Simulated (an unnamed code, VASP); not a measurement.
## Be2Au in VASP and in the unnamed code

```
CELL_PARAMETERS angstrom
3.85638 0.00000 0.00000
-1.92819 3.33973 0.00000
0.00000 0.00000 2.69207
ATOMIC_POSITIONS crystal
Be 0.33333 0.66667 0.50000
Be 0.66667 0.33333 0.50000
Au 0.00000 0.00000 0.00000
```

Alike in both runs: functional PBE; k mesh 6 × 6 × 6; occupations gaussian, width 0.1 eV; no spin polarisation.

The unnamed code relaxed the structure, and its values are those at the end. VASP's run is a single point on that final structure, the one shown.

```csv
,VASP,unnamed code
version,VASP 6.6.1,unnamed code
potentials or method,"VASP PAW PBE potentials, release 64 (Be, Au)","scalar-relativistic, plane waves, PAW"
plane-wave cutoff (eV),520,420
valence electrons in the cell,15,23
```

VASP gave:

- gap on the k mesh at the Fermi level (eV): none
- pressure (GPa): -0.2

What did the unnamed code give for the same quantities?

gap on the k mesh at the Fermi level (eV): none; pressure (GPa): 0.0.

A gap of «none» marks a metal or a gap that the smearing closes. VASP's potentials hold 15 valence electrons a cell and the unnamed code's 23, so a difference there can come from the potentials and not from the codes.

The k mesh is coarse, so the values compare programs but aren't converged. Neither program's run includes spin-orbit coupling.

Run times:

|  | VASP | unnamed code |
| --- | --- | --- |
| wall time | not given | 13 s |
| run on | 1 core | 1 thread |
| processor | virtual AMD Turin | Intel Xeon Platinum 8488C (Sapphire Rapids) |
| launch command | `mpirun -np 1 vasp_std > vasp.out` | `dft run input.yaml --threads 1 --pin off --max-ram 2560MiB --backend cpu --events-out ev --progress --plain --runs-dir out` |

Each run was timed once on a host shared with other jobs, which can slow it. The unnamed code's time covers its whole relaxation, of 12 steps. The unnamed code was a development build. These times show the scale of the cost.
